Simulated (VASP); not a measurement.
# H in VASP: further runs

The runs below take H through single point, relaxation of cell and atoms, with PBEsol.

All numbers are computed with VASP 6.6.1; they aren't measurements. Logs are shortened: lines on timing, memory, paths and dates and some standing lists are left out, and cuts for length are marked.

### 1 The cell of the first run

The structure is monoclinic, space group C2/m (No. 12). Conventional cell: a = 5.279 Å, b = 3.631 Å, c = 3.580 Å, α = 90.00°, β = 130.49°, γ = 90.00°. H (site symmetry m) has 1 H at 0.67 Å within 0.9 Å.

### 2 Single point, PBEsol (strained and its atoms moved)

Contents of INCAR:

```
PREC = Accurate
ENCUT = 500
EDIFF = 1E-6
ISMEAR = 0
SIGMA = 0.02
LREAL = F
LASPH = T
NELM = 120
ALGO = Normal
ISIF = 2
LWAVE = F
LCHARG = F
GGA = PS
NBANDS = 8
GGA_COMPAT = F
```

Contents of KPOINTS:

```
Automatic mesh
0
Gamma
  10 10 10
```

Contents of POSCAR:

```
H
1.0
   -1.8157438461      1.7501590749      1.9760049654
    1.8157438461     -1.8295338319      2.0412305345
    1.8157438461      1.8295338319     -2.0412305345
H
2
Direct
    0.9121234718      0.9162933386     -0.0041698667
    0.0878765282      0.0837066614      0.0041698667
```

Potentials or basis: VASP PAW PBE potentials, release 64 (H).

The run is started by

```bash
$ cat potpaw_PBE.64/H/POTCAR > POTCAR
$ mpirun -np 1 vasp_std > vasp.out
```

OUTCAR:

```text
PREC = Accurate
   ENCUT = 500
   EDIFF = 1E-6
   ISMEAR = 0
   LREAL = F
   LASPH = T
   NELM = 120
   ISIF = 2
   GGA = PS

 ion  position               nearest neighbor table
   1  0.912  0.916  0.996-   2 0.67
   2  0.088  0.084  0.004-   1 0.67

  LATTYP: Found a base centered monoclinic cell.
 ALAT       =     5.2792622253
 B/A-ratio  =     0.6878778771
 C/A-ratio  =     0.6781794391
 COS(beta)  =    -0.6492838359

  Lattice vectors:

 A1 = (   1.8157438461,  -1.7501590749,  -1.9760049654)
 A2 = (  -1.8157438461,  -1.7501590749,  -1.9760049654)
 A3 = (   0.0000000000,   3.5796929068,  -0.0652255691)

Analysis of symmetry for initial positions (statically):
=====================================================================
 Subroutine PRICEL returns:
 Original cell was already a primitive cell.

 Routine SETGRP: Setting up the symmetry group for a
 base centered monoclinic supercell.

 Subroutine GETGRP returns: Found  4 space group operations
 (whereof  4 operations were pure point group operations)
 out of a pool of  4 trial point group operations.

The static configuration has the point symmetry C_2h.

Analysis of symmetry for dynamics (positions and initial velocities):
=====================================================================
 Subroutine PRICEL returns:
 Original cell was already a primitive cell.

 Routine SETGRP: Setting up the symmetry group for a
 base centered monoclinic supercell.

 Subroutine GETGRP returns: Found  4 space group operations
 (whereof  4 operations were pure point group operations)
 out of a pool of  4 trial point group operations.

The dynamic configuration has the point symmetry C_2h.

 Subroutine INISYM returns: Found  4 space group operations
 (whereof  4 operations are pure point group operations),
 and found     1 'primitive' translations

----------------------------------------------------------------------------------------

                                     Primitive cell

  volume of cell :      26.1018

  direct lattice vectors                    reciprocal lattice vectors
    -1.815743846  1.750159075  1.976004965     0.000000000  0.283991520  0.254538664
     1.815743846 -1.829533832  2.041230534     0.275369238  0.004537339  0.249017054
     1.815743846  1.829533832 -2.041230534     0.275369238  0.279454181  0.005521610

  length of vectors
     3.203838030  3.287969260  3.287969260     0.381367428  0.371292739  0.392368889

  position of ions in fractional coordinates (direct lattice)
     0.912123472  0.916293339  0.995830133
     0.087876528  0.083706661  0.004169867

  ion indices of the primitive-cell ions
   primitive index   ion index
                 1           1
                 2           2

----------------------------------------------------------------------------------------

 KPOINTS: Automatic mesh

Automatic generation of k-mesh.
 Grid dimensions read from file:
 generate k-points for:   10   10   10

 Generating k-lattice:

  Cartesian coordinates                     Fractional coordinates (reciprocal lattice)
     0.000000000  0.028399152  0.025453866     0.100000000  0.000000000  0.000000000
     0.027536924  0.000453734  0.024901705     0.000000000  0.100000000  0.000000000
     0.027536924  0.027945418  0.000552161     0.000000000 -0.000000000  0.100000000

  Length of vectors
     0.038136743  0.037129274  0.039236889

  Shift w.r.t. Gamma in fractional coordinates (k-lattice)
     0.000000000  0.000000000  0.000000000

 Subroutine IBZKPT returns following result:
 ===========================================

 Found    282 irreducible k-points:

 Following reciprocal coordinates:
            Coordinates               Weight
  0.000000  0.000000  0.000000      1.000000
  0.100000  0.000000 -0.000000      2.000000
  0.200000  0.000000 -0.000000      2.000000
  0.300000  0.000000  0.000000      2.000000
  0.400000  0.000000  0.000000      2.000000
  0.500000  0.000000  0.000000      1.000000
[... 16 lines left out ...]
 -0.400000  0.200000 -0.000000      4.000000
 -0.300000  0.200000 -0.000000      4.000000
 [... further k-points ...]
   k-points           NKPTS =    282   k-points in BZ     NKDIM =    282   number of bands    NBANDS=      8
   number of dos      NEDOS =    301   number of ions     NIONS =      2
   total plane-waves  NPLWV =  13824
   dimension x,y,z NGX =    24 NGY =   24 NGZ =   24
   dimension x,y,z NGXF=    48 NGYF=   48 NGZF=   48
   ions per type =               2
   NGX,Y,Z   is equivalent  to a cutoff of  12.45, 12.13, 12.13 a.u.
   NGXF,Y,Z  is equivalent  to a cutoff of  24.91, 24.27, 24.27 a.u.
 SYSTEM =  unknown system
   PREC   = accura    normal or accurate (medium, high low for compatibility)
   ISTART =      0    job   : 0-new  1-cont  2-samecut
   ICHARG =      2    charge: 1-file 2-atom 10-const
   ISPIN  =      1    spin polarized calculation?
   LNONCOLLINEAR =      F non collinear calculations
   LSORBIT =      F    spin-orbit coupling
   LASPH  =      T    aspherical Exc in radial PAW
   ENCUT  =  500.0 eV  36.75 Ry    6.06 a.u.   5.84  5.99  5.99*2*pi/ulx,y,z
   NELM   =    120;   NELMIN=  2; NELMDL= -5     # of ELM steps
   EDIFF  = 0.1E-05   stopping-criterion for ELM
   LREAL  =      F    real-space projection
   EDIFFG = 0.1E-04   stopping-criterion for IOM
   NSW    =      0    number of steps for IOM
   IBRION =     -1    ionic relax: 0-MD 1-quasi-New 2-CG
   NFREE  =      0    steps in history (QN), initial steepest desc. (CG)
   ISIF   =      2    stress and relaxation
   ISYM   =      2    0-nonsym 1-usesym 2-fastsym
   POTIM  = 0.5000    time-step for ionic-motion
   TEBEG  =    0.0;   TEEND  =   0.0 temperature during run
   PSTRESS=    0.0 pullay stress
   NELECT =       2.0000    total number of electrons
   NUPDOWN=      -1.0000    fix difference up-down
   EMIN   =  10.00;   EMAX   =-10.00  energy-range for DOS
   EFERMI =   0.00;   METHOD = LEGACY
   ISMEAR =     0;   SIGMA  =   0.02  broadening in eV -4-tet -1-fermi 0-gaus
   EFERMI_NEDOS =   21; number of points for ismear=-14 and -15
   IALGO  =     38    algorithm
   IMIX   =      4    mixing-type and parameters
     AMIX     =   0.40;   BMIX     =  1.00
     AMIX_MAG =   1.60;   BMIX_MAG =  1.00
  volume/ion in A,a.u.               =      13.05        88.07
  Fermi-wavevector in a.u.,A,eV,Ry     =   0.695336  1.313994  6.578301  0.483491
  Thomas-Fermi vector in A             =   1.778079
   LORBIT       =      0    0 simple, 1 ext, 2 COOP (PROOUT), +10 PAW based schemes
   GGA     = PS    functional components
   LHFCALC =     F    Hartree Fock is set to
   AEXX    =    0.0000 exact exchange contribution
   IVDW    =     0    specifies the selected vdW correction
   LEPSILON=     F    determine dielectric tensor
   LRPA    =     F    only Hartree local field effects (RPA)
 non-spin polarized calculation
 Gauss-broadening in eV      SIGMA  =   0.02
  energy-cutoff  :      500.00
  volume of cell :       26.10
 maximum number of plane-waves:       682
   NGX = 11   NGY = 11   NGZ = 11

 number of electron       2.0000001 magnetization

 Free energy of the ion-electron system (eV)
  ---------------------------------------------------
  ext. energy  EPLUGINS =         0.00000000
  ---------------------------------------------------
  free energy    TOTEN  =        -6.37352665 eV

  energy without entropy =       -6.37352665  energy(sigma->0) =       -6.37352665

 E-fermi :  -8.6158     XC(G=0):  -4.9610

 val. band max:       -8.7080911587   @ k =   0.5000   0.5000   0.5000
 cond. band min:       0.8952842185   @ k =  -0.0000   0.5000   0.5000
 fundamental gap:      9.6033753772
 Fermi energy:        -8.6157963998

 k-point     1 :       0.0000    0.0000    0.0000
  band No.  band energies     occupation
      1     -10.5784      2.00000
      2       4.3034      0.00000
      3       9.1512      0.00000
      4      14.2271      0.00000
      5      14.3192      0.00000
      6      16.6079      0.00000
      7      16.7161      0.00000
      8      18.3586      0.00000

 k-point     2 :       0.1000    0.0000   -0.0000
  band No.  band energies     occupation
      1     -10.4722      2.00000
      2       3.9446      0.00000
      3       9.2596      0.00000
      4      13.3740      0.00000
      5      13.5982      0.00000
      6      16.4838      0.00000
      7      16.6843      0.00000
      8      17.3870      0.00000

 k-point     3 :       0.2000    0.0000   -0.0000
  band No.  band energies     occupation
      1     -10.1779      2.00000
      2       3.0969      0.00000
      3       9.3094      0.00000
      4      11.7866      0.00000
      5      12.1799      0.00000
      6      15.3683      0.00000
      7      16.0683      0.00000
      8      17.2918      0.00000

 k-point     4 :       0.3000    0.0000    0.0000
  band No.  band energies     occupation
      1      -9.7752      2.00000
      2       2.1296      0.00000
      3       8.7898      0.00000
      4      10.6197      0.00000
      5      11.2627      0.00000
      6      14.2380      0.00000
      7      15.9041      0.00000
      8      18.3148      0.00000

 k-point     5 :       0.4000    0.0000    0.0000
  band No.  band energies     occupation
      1      -9.4088      2.00000
      2       1.3555      0.00000
      3       8.0132      0.00000
      4      10.2562      0.00000
      5      10.7028      0.00000
      6      13.5400      0.00000
      7      16.4077      0.00000
      8      18.8464      0.00000
[... 177 lines left out ...]
 k-point    22 :       0.5000    0.2000    0.0000
  band No.  band energies     occupation
      1      -9.2732      2.00000
      2       1.9134      0.00000
      3       5.5159      0.00000
      4       9.1603      0.00000
      5      10.9867      0.00000
      6      14.8355      0.00000
      7      17.9138      0.00000
      8      20.2316      0.00000

 k-point    23 :      -0.4000    0.2000   -0.0000
  band No.  band energies     occupation
      1      -9.5652      2.00000
      2       2.3825      0.00000
      3       6.4850      0.00000
      4       9.6823      0.00000
      5      10.6765      0.00000
      6      15.1643      0.00000
      7      17.1730      0.00000
      8      18.3913      0.00000

 k-point    24 :      -0.3000    0.2000   -0.0000
  band No.  band energies     occupation
      1      -9.9092      2.00000
      2       2.9824      0.00000
      3       7.4693      0.00000
      4      10.5281      0.00000
      5      11.3176      0.00000
      6      14.7864      0.00000
      7      15.9716      0.00000
      8      18.9184      0.00000

 [... further k-points ...]
[... 5 lines left out ...]
  --------------------------------------------------------------------------------------
  -------------------------------------------------------------------------------------
  Total       -0.0278224     -0.0256442      2.5662422      0.0000000      0.0675328     -0.0000000
  in kB       -1.7077897     -1.5740878    157.5204585      0.0000000      4.1452822     -0.0000000
  external PRESSURE =      51.4128604 kB  Pullay stress =       0.0000000 kB

 VOLUME and BASIS-vectors are now :
 -----------------------------------------------------------------------------
  energy-cutoff  :      500.00
  volume of cell :       26.10
      direct lattice vectors                 reciprocal lattice vectors
    -1.815743846  1.750159075  1.976004965     0.000000000  0.283991520  0.254538664
     1.815743846 -1.829533832  2.041230534     0.275369238  0.004537339  0.249017054
     1.815743846  1.829533832 -2.041230534     0.275369238  0.279454181  0.005521610

 POSITION                                       TOTAL-FORCE (eV/Angst)
 -----------------------------------------------------------------------------------
      1.81574      1.74188      1.64001         0.000000     -0.095489     -3.863178
     -0.00000      0.00828      0.33600        -0.000000      0.095489      3.863178
 -----------------------------------------------------------------------------------
    total drift:                                0.000000      0.000000      0.000000

  FREE ENERGIE OF THE ION-ELECTRON SYSTEM (eV)
  ---------------------------------------------------
  free  energy   TOTEN  =        -6.3735266529 eV

  energy  without entropy=       -6.3735266529  energy(sigma->0) =       -6.37352665
```

Wall time 23 s (1 thread of Intel Xeon (Emerald Rapids), shared host); peak memory 0.16 GiB.

What came out:

| Item | Value |
| --- | --- |
| Free energy | -6.3735 eV |
| Pressure | 5.1 GPa |
| Largest force | 3.864 eV/Å |
| Band gap on the k mesh | 9.60 eV (least direct gap 10.27 eV) |

Forces in eV/Å, atoms in the order of the input:
```
H    0.000 -0.095 -3.863
H    0.000  0.095  3.863
```

Levels at points of the mesh, in eV from the valence-band top:
```
           k point  band 1  band 2  band 3  band 4  band 5  band 6
(0.00, 0.00, 0.00)   -1.87   13.01   17.86   22.94   23.03   25.32
(0.50, 0.00, 0.00)   -0.55    9.76   16.41   18.87   19.22   22.01
(0.00, 0.50, 0.00)   -0.65    9.62   16.51   19.03   19.70   22.40
(0.50, 0.50, 0.00)   -0.56   10.83   15.15   16.19   19.57   20.54
(0.00, 0.50, 0.50)   -0.71    9.60   16.51   18.94   19.68   22.29
(0.50, 0.50, 0.50)    0.00   11.74   15.43   15.73   16.02   17.76
```

Caveat: the cell differs from its parent crystal (strained and its atoms moved); the stress differs along the axes, from -0 to 16 GPa; this functional lacks dispersion, which holds the molecules together, so the pressure and a relaxed volume are unreliable; the PAW data sets were made with another functional, which shifts forces and pressure a little.

### 3 Relaxation of cell and atoms, PBEsol

This run uses another cell than the first one, of 11.78 Å³/atom.

Contents of INCAR:

```
SYSTEM = H
PREC = Accurate ; ENCUT = 500
EDIFF = 1E-7 ; ISMEAR = 0
SIGMA = 0.1 ; LREAL = .FALSE.
LASPH = .TRUE. ; NELM = 120
ALGO = Normal ; ISIF = 3
LWAVE = .FALSE. ; LCHARG = .FALSE.
GGA = PS ; IBRION = 2
NSW = 100 ; EDIFFG = -0.05
GGA_COMPAT = .FALSE. ; NELMIN = 4
```

Contents of KPOINTS:

```
regular mesh
0
G
  8 8 8
  0 0 0
```

Contents of POSCAR:

```
H
1.0
   -1.6915344700      1.6915344700      2.0584739900
    1.6915344700     -1.6915344700      2.0584739900
    1.6915344700      1.6915344700     -2.0584739900
H
2
Direct
    0.9098622900      0.9098622900      0.0000000000
    0.0901377100      0.0901377100      0.0000000000
```

Potentials or basis: VASP PAW PBE potentials, release 64 (H).

The run is started by

```bash
$ cat potpaw_PBE.64/H/POTCAR > POTCAR
$ mpirun -np 1 vasp_std > vasp.out
```

OUTCAR:

```text
SYSTEM = H
   PREC = Accurate
   ENCUT = 500
   EDIFF = 1E-7
   ISMEAR = 0
   LREAL = .FALSE.
   LASPH = .TRUE.
   NELM = 120
   ISIF = 3
   GGA = PS
   IBRION = 2
   NSW = 100
   EDIFFG = -0.05
   NELMIN = 4

 ion  position               nearest neighbor table
   1  0.910  0.910  0.000-   2 0.74
   2  0.090  0.090  0.000-   1 0.74

  LATTYP: Found a body centered tetragonal cell.
 ALAT       =     3.3830689400
 C/A-ratio  =     1.2169270130

  Lattice vectors:

 A1 = (  -1.6915344700,   1.6915344700,   2.0584739900)
 A2 = (   1.6915344700,  -1.6915344700,   2.0584739900)
 A3 = (   1.6915344700,   1.6915344700,  -2.0584739900)
[... 247 lines left out ...]

 number of electron       2.0000001 magnetization

 Free energy of the ion-electron system (eV)
  ---------------------------------------------------
  ext. energy  EPLUGINS =         0.00000000
  ---------------------------------------------------
  free energy    TOTEN  =        -6.52535301 eV

  energy without entropy =       -6.52535301  energy(sigma->0) =       -6.52535301

 E-fermi :  -7.4614     XC(G=0):  -5.4187

 val. band max:       -7.8801169520   @ k =   0.5000   0.5000   0.5000
 cond. band min:       0.6751725170   @ k =   0.5000   0.0000   0.0000
 fundamental gap:      8.5552894690
 Fermi energy:        -7.4614303997

 k-point     1 :       0.0000    0.0000    0.0000
  band No.  band energies     occupation
      1     -10.3569      2.00000
      2       5.5584      0.00000
      3       8.8023      0.00000
      4      15.3360      0.00000
      5      15.3360      0.00000
[... 177 lines left out ...]
 k-point    24 :       0.3750    0.1250    0.1250
  band No.  band energies     occupation
      1      -8.5596      2.00000
      2       1.4283      0.00000
      3       6.1231      0.00000
      4       7.6218      0.00000
      5      15.0861      0.00000

 [... further k-points ...]
[... 5 lines left out ...]
  --------------------------------------------------------------------------------------
  -------------------------------------------------------------------------------------
  Total       -0.0180560     -0.0180560     -0.0276160      0.0000000     -0.0000000      0.0000000
  in kB       -1.2248392     -1.2248392     -1.8733501      0.0000000     -0.0000000      0.0000000
  external PRESSURE =      -1.4410095 kB  Pullay stress =       0.0000000 kB
[... 17 lines left out ...]
  FREE ENERGIE OF THE ION-ELECTRON SYSTEM (eV)
  ---------------------------------------------------
  free  energy   TOTEN  =        -6.5253530123 eV

  energy  without entropy=       -6.5253530123  energy(sigma->0) =       -6.52535301

 reached required accuracy - stopping structural energy minimisation
```

OSZICAR:

```text
N       E                     dE             d eps       ncg     rms          rms(c)
DAV:   1    -0.665123267856E+01   -0.66512E+01   -0.44751E+02   595   0.246E+02
DAV:   2    -0.704281025044E+01   -0.39158E+00   -0.39158E+00   815   0.161E+01
DAV:   3    -0.704366958518E+01   -0.85933E-03   -0.85933E-03   685   0.731E-01
[... 24 lines left out ...]
DAV:   4    -0.652534813012E+01   -0.14333E-06   -0.43127E-05   610   0.425E-02    0.927E-03
DAV:   5    -0.652535251677E+01   -0.43866E-05   -0.55116E-06   640   0.174E-02    0.918E-04
DAV:   6    -0.652535287863E+01   -0.36186E-06   -0.34058E-08   615   0.153E-03    0.337E-04
DAV:   7    -0.652535300436E+01   -0.12573E-06   -0.21192E-08   610   0.106E-03    0.460E-05
DAV:   8    -0.652535301232E+01   -0.79622E-08   -0.32551E-10   295   0.162E-04
   3 F= -.65253530E+01 E0= -.65253530E+01  d E =-.515487E-02
```

CONTCAR:

```text
H
   1.00000000000000
    -1.6913515849258463    1.6913515849258463    2.0640714573497547
     1.6913515849258463   -1.6913515849258463    2.0640714573497547
     1.6913515849258463    1.6913515849258463   -2.0640714573497547
  H
     2
Direct
     0.9079491161154242    0.9079491161154242    0.0000000000000000
     0.0920508838845758    0.0920508838845758    0.0000000000000000

  0.00000000E+00  0.00000000E+00  0.00000000E+00
  0.00000000E+00  0.00000000E+00  0.00000000E+00
```

Run time: 11 s. Hardware: 1 thread of Intel Xeon 8481C, shared host; peak memory 0.13 GiB.

Results:

- Free energy: -6.5254 eV
- Relaxed volume: 11.81 Å³/atom
- Relaxed cell: a = 3.159 Å, b = 3.159 Å, c = 3.159 Å, α = 115.27°, β = 115.27°, γ = 98.42°
- Space group after relaxing (to 0.1 Å): I4/mmm (No. 139)
- Energy gained by relaxing: 2.6 meV/atom
- Ionic steps: 3
- Pressure after relaxing: -0.1 GPa
- Largest force after relaxing: 0.011 eV/Å
- Band gap on the k mesh: 8.56 eV (least direct gap 9.40 eV)

Forces in eV/Å, atoms in the order of the input:
```
H    0.000  0.000  0.011
H    0.000  0.000 -0.011
```

The path:
| step | energy change (eV) | largest force (eV/Å) | pressure (GPa) | volume (Å³) |
| --- | --- | --- | --- | --- |
| 1 | 0.0000 | 0.6066 | 0.90 | 23.56 |
| 2 | 0.0310 | 1.3847 | -2.66 | 23.78 |
| 3 | -0.0052 | 0.0105 | -0.14 | 23.62 |

Final structure:
```
H
1.0
    -1.69135    1.69135    2.06407
     1.69135   -1.69135    2.06407
     1.69135    1.69135   -2.06407
H
2
Direct
  0.90795 0.90795 0.00000
  0.09205 0.09205 0.00000
```

Levels at points of the mesh, in eV from the valence-band top:
| k point | band 1 | band 2 | band 3 | band 4 | band 5 |
| --- | --- | --- | --- | --- | --- |
| (0.00, 0.00, 0.00) | -2.48 | 13.44 | 16.68 | 23.22 | 23.22 |
| (0.50, 0.00, 0.00) | -0.85 | 8.56 | 16.67 | 18.41 | 20.01 |
| (0.50, 0.50, 0.00) | -0.63 | 10.35 | 13.66 | 15.93 | 18.66 |
| (0.50, 0.50, 0.50) | 0.00 | 9.74 | 15.17 | 15.83 | 15.83 |

Caveat: this functional lacks dispersion, which holds the molecules together, so the pressure and a relaxed volume are unreliable; the PAW data sets were made with another functional, which shifts forces and pressure a little. A k mesh can miss the band edges.

[end of part 1 of 2]
